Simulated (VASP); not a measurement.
Write the native input for VASP 6.6.1 that does the following.

```yaml
Task: single point
Functional: PBEsol
Potentials_or_basis: VASP PAW PBE potentials, release 64 (Mn_pv)
Cutoff: 520 eV
k_mesh: 21 × 21 × 12
Occupations: gaussian, width 0.15 eV
Spin: no spin polarisation
Dipole_correction: no
Further_INCAR_settings: ALGO = Fast; EDIFF = 1e-06; NBANDS = 20
```

The structure of Mn lies in POSCAR:

```
Mn
1.0
    2.5581551436      0.0000000000      0.0000000000
   -1.2790775718      2.2154273412      0.0000000000
    0.0000000000      0.0000000000      3.9054091500
Mn
2
Direct
    0.6666666667      0.3333333333      0.7500000000
    0.3333333333      0.6666666667      0.2500000000
```

This cell differs from its parent crystal: strain +0.030 along x and y, -0.030 along z.

These files were run (other wordings do the same):

INCAR

```
ALGO = Fast
EDIFF = 1E-6
ENCUT = 520
GGA = PS
ISIF = 2
ISMEAR = 0
LASPH = T
LCHARG = F
LREAL = F
LWAVE = F
NBANDS = 20
NELM = 100
PREC = Accurate
SIGMA = 0.15
```

KPOINTS

```
k-points
0
Gamma
  21 21 12
```

Potentials or basis: VASP PAW PBE potentials, release 64 (Mn_pv).

Run with:

```sh
$ cat potpaw_PBE.64/Mn_pv/POTCAR > POTCAR
$ mpirun -np 1 vasp_std > vasp.out
```

It gave:

The pressure is -17.4 GPa and the band gap on the k mesh is zero (band 13 reaches 10.71 eV, above the bottom of band 14 at 8.65 eV).

Caveat: the cell differs from its parent crystal (strain +0.030 along x and y, -0.030 along z); the PAW data sets were made with another functional, which shifts forces and pressure a little; the run has no spin polarisation.

Run time: 3 min on 1 thread of Intel(R) Xeon(R) Platinum 8375C CPU @ 2.90GHz (Ice Lake) (shared host), peak memory 0.22 GiB.
